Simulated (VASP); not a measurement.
# NbC (Fm-3m) in VASP: settings compared, part 2 of 2

VASP 6.6.1. Earlier steps stand in the parts before.

## Step 3: Single point, revPBE+D3(BJ)

This run uses another cell than the first one, of 10.87 Å³/atom.

Input file INCAR:

```
PREC = Accurate ; ENCUT = 600
EDIFF = 1E-6 ; ISMEAR = -1
SIGMA = 0.05 ; LREAL = False
LASPH = True ; NELM = 120
ALGO = Normal ; ISIF = 2
LWAVE = False ; LCHARG = False
GGA = RE ; IVDW = 12
NBANDS = 16 ; GGA_COMPAT = False
```

Input file KPOINTS:

```
Automatic mesh
0
Gamma
  10 10 10
```

Input file POSCAR:

```
NbC
1.0
    0.0000000000      2.2150026766      2.2150026766
    2.2150026766      0.0000000000      2.2150026766
    2.2150026766      2.2150026766      0.0000000000
Nb C
1 1
Direct
    0.0000000000      0.0000000000      0.0000000000
    0.5000000000      0.5000000000      0.5000000000
```

Potentials or basis: VASP PAW PBE potentials, release 64 (Nb_sv, C).

Started as:

```bash
> cat potpaw_PBE.64/Nb_sv/POTCAR potpaw_PBE.64/C/POTCAR > POTCAR
> mpirun -np 1 vasp_std > vasp.out
```

OUTCAR:

```text
PREC = Accurate
   ENCUT = 600
   EDIFF = 1E-6
   ISMEAR = -1
   LREAL = False
   LASPH = True
   NELM = 120
   ISIF = 2
   GGA = RE
   IVDW = 12
 IVDW          = 12

 ion  position               nearest neighbor table
   1  0.000  0.000  0.000-   2 2.22   2 2.22   2 2.22   2 2.22   2 2.22   2 2.22
   2  0.500  0.500  0.500-   1 2.22   1 2.22   1 2.22   1 2.22   1 2.22   1 2.22

  LATTYP: Found a face centered cubic cell.
 ALAT       =     4.4300053532

  Lattice vectors:

 A1 = (   0.0000000000,   2.2150026766,   2.2150026766)
 A2 = (   2.2150026766,   0.0000000000,   2.2150026766)
 A3 = (   2.2150026766,   2.2150026766,   0.0000000000)

Analysis of symmetry for initial positions (statically):
=====================================================================
 Subroutine PRICEL returns:
 Original cell was already a primitive cell.

 Routine SETGRP: Setting up the symmetry group for a
 face centered cubic supercell.

 Subroutine GETGRP returns: Found 48 space group operations
 (whereof 48 operations were pure point group operations)
 out of a pool of 48 trial point group operations.

[... 161 lines left out ...]

 E-fermi :  12.9735     XC(G=0): -13.1881

 val. band max:       12.8664221588   @ k =  -0.4000   0.4000   0.1000
 cond. band min:      13.1427252058   @ k =  -0.2000   0.2000   0.0000
 fundamental gap:      0.2763030470
 Fermi energy:        12.9734513685

 k-point     1 :       0.0000    0.0000    0.0000
  band No.  band energies     occupation
      1     -42.7021      2.00000
      2     -18.3859      2.00000
      3     -18.3859      2.00000
      4     -18.3859      2.00000
      5      -0.5915      2.00000
      6      11.6833      2.00000
[... 433 lines left out ...]
      3     -18.6535      2.00000
      4     -18.6250      2.00000
      5       1.1490      2.00000
      6       7.7556      2.00000
[... 8 lines left out ...]
     15      26.0403      0.00000
     16      28.7285      0.00000

 [... further k-points ...]

------------------------ aborting loop because EDIFF is reached ----------------------------------------

 Edisp (eV)   -1.90664

 E8    (eV) :    -1.3352

  FORCE on cell =-STRESS in cart. coord.  units (eV):
  Direction    XX          YY          ZZ          XY          YZ          ZX
  --------------------------------------------------------------------------------------
  -------------------------------------------------------------------------------------
  Total      -0.11021    -0.11021    -0.11021     0.00000     0.00000     0.00000
  in kB      -8.12438    -8.12438    -8.12438     0.00000     0.00000     0.00000
  external pressure =       -8.12 kB  Pullay stress =        0.00 kB

 VOLUME and BASIS-vectors are now :
 -----------------------------------------------------------------------------
  energy-cutoff  :      600.00
  volume of cell :       21.73
      direct lattice vectors                 reciprocal lattice vectors
     0.000000000  2.215002677  2.215002677    -0.225733362  0.225733362  0.225733362
     2.215002677  0.000000000  2.215002677     0.225733362 -0.225733362  0.225733362
     2.215002677  2.215002677  0.000000000     0.225733362  0.225733362 -0.225733362

 POSITION                                       TOTAL-FORCE (eV/Angst)
 -----------------------------------------------------------------------------------
      0.00000      0.00000      0.00000         0.000000      0.000000      0.000000
      2.21500      2.21500      2.21500         0.000000      0.000000     -0.000000
 -----------------------------------------------------------------------------------
    total drift:                               -0.000000      0.000000      0.000000

  FREE ENERGIE OF THE ION-ELECTRON SYSTEM (eV)
  ---------------------------------------------------
  free  energy   TOTEN  =       -21.6069343881 eV

  energy  without entropy=      -21.6041991950  energy(sigma->0) =      -21.60556679
```

OSZICAR:

```text
N       E                     dE             d eps       ncg     rms          rms(c)
DAV:   1     0.153452083801E+03    0.15345E+03   -0.97185E+03  1504   0.119E+03
DAV:   2    -0.162951893002E+02   -0.16975E+03   -0.15987E+03  1784   0.395E+02
DAV:   3    -0.230248794070E+02   -0.67297E+01   -0.65927E+01  2192   0.719E+01
DAV:   4    -0.233357341727E+02   -0.31085E+00   -0.31043E+00  2040   0.143E+01
DAV:   5    -0.233462436947E+02   -0.10510E-01   -0.10507E-01  2208   0.204E+00    0.132E+01
DAV:   6    -0.197695728692E+02    0.35767E+01   -0.73782E+00  2360   0.287E+01    0.359E+00
DAV:   7    -0.197030697764E+02    0.66503E-01   -0.49015E-01  1888   0.680E+00    0.248E+00
DAV:   8    -0.197080042477E+02   -0.49345E-02   -0.12086E-01  2520   0.370E+00    0.150E+00
DAV:   9    -0.196998388448E+02    0.81654E-02   -0.19360E-02  2136   0.149E+00    0.217E-01
DAV:  10    -0.197003124429E+02   -0.47360E-03   -0.92576E-04  1776   0.356E-01    0.787E-02
DAV:  11    -0.197002939068E+02    0.18536E-04   -0.47103E-05  2104   0.659E-02    0.258E-02
DAV:  12    -0.197002934724E+02    0.43444E-06   -0.40819E-06  1776   0.197E-02
   1 F= -.21606934E+02 E0= -.21605567E+02  d E =-.273519E-02
```

Run time: 20 s. Hardware: 1 thread of Intel Xeon Platinum 8375C at 2.90GHz (Ice Lake), shared host; peak memory 0.18 GiB.

What came out:

```yaml
Free_energy: -21.6069 eV
Pressure: -0.8 GPa
Band_gap_on_the_k_mesh: zero (an odd number of electrons rules out a gap without spin polarisation)
Dispersion_energy_per_atom: -0.953 eV
```

Caveat: the PAW data sets were made with another functional, which shifts forces and pressure a little.

## Step 4: Single point, revPBE+D4

Input file INCAR:

```
ALGO = Normal
EDIFF = 1E-6
ENCUT = 600
GGA = RE
GGA_COMPAT = False
ISIF = 2
ISMEAR = -1
IVDW = 13
LASPH = True
LCHARG = True
LELF = True
LREAL = False
LVHAR = True
LWAVE = False
NBANDS = 16
NELM = 120
PREC = Accurate
SIGMA = 0.05
```

Input file KPOINTS:

```
k-points
0
Gamma
  10 10 10
```

Input file POSCAR:

```
NbC
1.0
    0.0000000000      2.2244623771      2.2244623771
    2.2244623771      0.0000000000      2.2244623771
    2.2244623771      2.2244623771      0.0000000000
Nb C
1 1
Direct
    0.0000000000      0.0000000000      0.0000000000
    0.5000000000      0.5000000000      0.5000000000
```

Potentials or basis: VASP PAW PBE potentials, release 64 (Nb_sv, C).

Started as:

```bash
> cat potpaw_PBE.64/Nb_sv/POTCAR potpaw_PBE.64/C/POTCAR > POTCAR
> mpirun -np 1 vasp_std > vasp.out
```

OUTCAR:

```text
EDIFF = 1E-6
   ENCUT = 600
   GGA = RE
   ISIF = 2
   ISMEAR = -1
   IVDW = 13
   LASPH = True
   LREAL = False
   NELM = 120
   PREC = Accurate

 ion  position               nearest neighbor table
   1  0.000  0.000  0.000-   2 2.22   2 2.22   2 2.22   2 2.22   2 2.22   2 2.22
   2  0.500  0.500  0.500-   1 2.22   1 2.22   1 2.22   1 2.22   1 2.22   1 2.22

  LATTYP: Found a face centered cubic cell.
 ALAT       =     4.4489247542

  Lattice vectors:

 A1 = (   0.0000000000,   2.2244623771,   2.2244623771)
 A2 = (   2.2244623771,   0.0000000000,   2.2244623771)
 A3 = (   2.2244623771,   2.2244623771,   0.0000000000)
[... 641 lines left out ...]

  DFT-D4 for vdW energy calculation

  Edisp (eV):   -1.21744

  FORCE on cell =-STRESS in cart. coord.  units (eV):
  Direction    XX          YY          ZZ          XY          YZ          ZX
  --------------------------------------------------------------------------------------
  -------------------------------------------------------------------------------------
  Total      -0.10938    -0.10938    -0.10938     0.00000     0.00000     0.00000
  in kB      -7.96050    -7.96050    -7.96050     0.00000     0.00000     0.00000
  external pressure =       -7.96 kB  Pullay stress =        0.00 kB

 VOLUME and BASIS-vectors are now :
 -----------------------------------------------------------------------------
  energy-cutoff  :      600.00
  volume of cell :       22.01
      direct lattice vectors                 reciprocal lattice vectors
     0.000000000  2.224462377  2.224462377    -0.224773413  0.224773413  0.224773413
     2.224462377  0.000000000  2.224462377     0.224773413 -0.224773413  0.224773413
     2.224462377  2.224462377  0.000000000     0.224773413  0.224773413 -0.224773413

 POSITION                                       TOTAL-FORCE (eV/Angst)
 -----------------------------------------------------------------------------------
      0.00000      0.00000      0.00000         0.000000      0.000000      0.000000
      2.22446      2.22446      2.22446         0.000000      0.000000      0.000000
 -----------------------------------------------------------------------------------
    total drift:                               -0.000000      0.000000      0.000000

  FREE ENERGIE OF THE ION-ELECTRON SYSTEM (eV)
  ---------------------------------------------------
  free  energy   TOTEN  =       -20.9388327528 eV

  energy  without entropy=      -20.9360458952  energy(sigma->0) =      -20.93743932
```

OSZICAR:

```text
N       E                     dE             d eps       ncg     rms          rms(c)
DAV:   1     0.152723737601E+03    0.15272E+03   -0.97019E+03  1504   0.121E+03
DAV:   2    -0.164349749560E+02   -0.16916E+03   -0.15935E+03  1744   0.395E+02
DAV:   3    -0.230197165443E+02   -0.65847E+01   -0.64054E+01  2168   0.701E+01
DAV:   4    -0.233691244666E+02   -0.34941E+00   -0.34873E+00  2048   0.141E+01
DAV:   5    -0.233771327702E+02   -0.80083E-02   -0.80069E-02  2184   0.179E+00    0.131E+01
DAV:   6    -0.197986317326E+02    0.35785E+01   -0.74187E+00  2376   0.287E+01    0.357E+00
DAV:   7    -0.197252360358E+02    0.73396E-01   -0.52533E-01  1936   0.694E+00    0.244E+00
DAV:   8    -0.197299397522E+02   -0.47037E-02   -0.12691E-01  2528   0.383E+00    0.154E+00
DAV:   9    -0.197208803597E+02    0.90594E-02   -0.24177E-02  2224   0.167E+00    0.261E-01
DAV:  10    -0.197214021001E+02   -0.52174E-03   -0.10117E-03  1752   0.394E-01    0.715E-02
DAV:  11    -0.197213874294E+02    0.14671E-04   -0.70625E-05  2064   0.709E-02    0.262E-02
DAV:  12    -0.197213879090E+02   -0.47962E-06   -0.53099E-06  1800   0.222E-02
   1 F= -.20938833E+02 E0= -.20937439E+02  d E =-.278686E-02
```

Run time: 22 s. Hardware: 1 thread of Intel Xeon Platinum 8375C at 2.90GHz (Ice Lake), shared host; peak memory 0.17 GiB.

Results:

* Free energy: -20.9388 eV
* Pressure: -0.8 GPa
* Band gap on the k mesh: zero (an odd number of electrons rules out a gap without spin polarisation)
* Dispersion energy per atom: -0.609 eV

Caveat: the PAW data sets were made with another functional, which shifts forces and pressure a little.

## Step 5: Summary

| level | cell | gap on the mesh (eV) | pressure (GPa) |
| --- | --- | --- | --- |
| RPBE+D4 | a = 3.146 Å, angles 60.0°, 2 atoms | none | -0.8 |
| revPBE+D3(BJ) | a = 3.132 Å, angles 60.0°, 2 atoms | none | -0.8 |
| revPBE+D4 | a = 3.146 Å, angles 60.0°, 2 atoms | none | -0.8 |

Alike in all rows: task single point; potentials or basis VASP PAW PBE potentials, release 64 (Nb_sv, C); no spin polarisation; k mesh 10 × 10 × 10; cutoff (eV) 600; smearing fermi-dirac 0.05 eV.

Caveats: the PAW data sets were made with another functional, which shifts forces and pressure a little.

Total energies depend on the potentials used, so only differences within one code and one set of settings carry meaning.
